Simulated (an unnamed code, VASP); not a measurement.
## MnSb: VASP beside the unnamed code

Contents of INCAR:

```
SYSTEM = MnSb
ALGO     = Normal         ! electronic algorithm
EDIFF    = 1E-6           ! SCF threshold, eV
ENCUT    = 520            ! plane-wave cutoff, eV
GGA      = PE             ! functional
ISIF     = 2              ! what is computed and relaxed
ISMEAR   = 0              ! smearing method
LASPH    = .True.         ! aspherical terms in the spheres
LCHARG   = .False.        ! write CHGCAR
LREAL    = .False.        ! projectors in reciprocal space
LWAVE    = .False.        ! write WAVECAR
NBANDS   = 16             ! bands
NELM     = 80             ! most SCF steps
PREC     = Accurate       ! precision mode
SIGMA    = 0.1            ! smearing width, eV
```

The input KPOINTS:

```
k-points
0
Gamma
  12 12 12
  0 0 0
```

File POSCAR:

```
MnSb
1.0
    3.4079075536      0.0000000000      0.0000000000
    0.0000000000      3.4079075536      0.0000000000
    0.0000000000      0.0000000000      3.4079075536
Mn Sb
1 1
Direct
    0.0000000000      0.0000000000      0.0000000000
    0.5000000000      0.5000000000      0.5000000000
```

Input for the unnamed code:

```yaml
crystal:
  lattice:
    - [3.4079075536, 0.0, 0.0]
    - [0.0, 3.4079075536, 0.0]
    - [0.0, 0.0, 3.4079075536]
  atoms:
    - { symbol: Mn, position: [0.0, 0.0, 0.0] }
    - { symbol: Sb, position: [0.5, 0.5, 0.5] }
basis:
  ecutwfc: 420
kpoints:
  mp_grid: { grid: [12, 12, 12] }
hamiltonian:
  xc: pbe
scf:
  occupations: { method: gaussian, width: 0.1 }
  lower_state_search: "off"
output:
  forces: true
  stress: true
  eigenvalues: true
```

Alike in both runs: task single point; functional PBE; k mesh 12 × 12 × 12; occupations gaussian, width 0.1 eV; no spin polarisation.

|  | VASP | unnamed code |
| --- | --- | --- |
| version | VASP 6.6.1 | unnamed code |
| potentials or method | VASP PAW PBE potentials, release 64 (Mn_pv, Sb) | scalar-relativistic, plane waves, PAW |
| plane-wave cutoff (eV) | 520 | 420 |
| valence electrons in the cell | 18 | 30 |

|  | VASP | unnamed code | unnamed code less VASP |
| --- | --- | --- | --- |
| gap on the k mesh at the Fermi level (eV) | none | none | - |
| pressure (GPa) | -18.5 | -18.5 | +0.03 |

A gap of «none» marks a metal or a gap that the smearing closes. VASP's potentials hold 18 valence electrons a cell and the unnamed code's 30, so a difference there can come from the potentials and not from the codes.

Neither program's run includes spin-orbit coupling.

Time and hardware:

|  | VASP | unnamed code |
| --- | --- | --- |
| wall time | not given | 2.5 s |
| run on | 1 core | 1 thread |
| processor | Intel Xeon Platinum 8259CL (Skylake/Cascade Lake) | Arm Neoverse V2 |
| launch command | `mpirun -np 1 vasp_std > vasp.out` | `dft run input.yaml --threads 1 --pin off --max-ram 2560MiB --backend cpu --events-out ev --progress --plain --runs-dir out` |

Each run was timed once on a host shared with other jobs, which can slow it. A run may also have computed things that aren't shown. The unnamed code was a development build. These times show the scale of the cost.
